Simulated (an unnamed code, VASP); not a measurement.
## Two plane-wave programs on CsCl

Contents of INCAR:

```
PREC = Accurate
ENCUT = 400
EDIFF = 1E-8
ISMEAR = -1
SIGMA = 0.02
LREAL = False
LASPH = True
NELM = 120
ALGO = Normal
ISIF = 2
LWAVE = False
LCHARG = False
GGA = CA
LEFG = True
NBANDS = 15
GGA_COMPAT = False
```

File KPOINTS:

```
regular mesh
0
Gamma
  6 6 6
```

Contents of POSCAR:

```
CsCl
1.0
    0.0000000000      3.5788410067      3.5788410067
    3.5788410067      0.0000000000      3.5788410067
    3.5788410067      3.5788410067      0.0000000000
Cs Cl
1 1
Direct
    0.0000000000      0.0000000000      0.0000000000
    0.5000000000      0.5000000000      0.5000000000
```

Input for the unnamed code:

```yaml
crystal:
  lattice:
    - [0.0, 3.5788410067, 3.5788410067]
    - [3.5788410067, 0.0, 3.5788410067]
    - [3.5788410067, 3.5788410067, 0.0]
  atoms:
    - { symbol: Cs, position: [0.0, 0.0, 0.0] }
    - { symbol: Cl, position: [0.5, 0.5, 0.5] }
kpoints:
  mp_grid: { grid: [6, 6, 6] }
scf:
  occupations: { method: fermi_dirac, width: 0.02 }
hamiltonian:
  xc: lda
  pseudopotentials: { kind: paw }
output:
  forces: true
  stress: true
  eigenvalues: true
  efg: { contact_densities: true }
  write_density: true
  write_potential: true
  elf: true
  volumetric_format: npy
```

Change from the starting cell: volume scaled by 1.06, PAW files.

Alike in both runs: task electric field gradients; functional LDA; k mesh 6 × 6 × 6; occupations fermi-dirac, width 0.02 eV; no spin polarisation.

```csv
,VASP,unnamed code
version,VASP 6.6.1,unnamed code
potentials or method,"VASP PAW LDA potentials, release 64 (Cs_sv, Cl)","PAW with the unnamed code's default frozen-core files, scalar-relativistic"
plane-wave cutoff (eV),400,420
valence electrons in the cell,16,16
```

```csv
,VASP,unnamed code,unnamed code less VASP
gap on the k mesh at the Fermi level (eV),4.33,4.33,-0.001
pressure (GPa),-2.2,-2.2,-0.01
```

LDA's correlation is that of Perdew and Zunger in VASP and of Perdew and Wang (1992) in the unnamed code.

Spin-orbit coupling is off throughout.

Run times:

- unnamed code: 4.5 s of wall time on 1 thread of an Arm Neoverse V1, started by `dft run input.yaml --threads 1 --pin off --max-ram 3072MiB --backend cpu --events-out ev --progress --plain --runs-dir out`.

Each time is that of a single run on a host shared with other jobs, which can slow it. A time includes anything else that the run computed. The unnamed code was a development build.
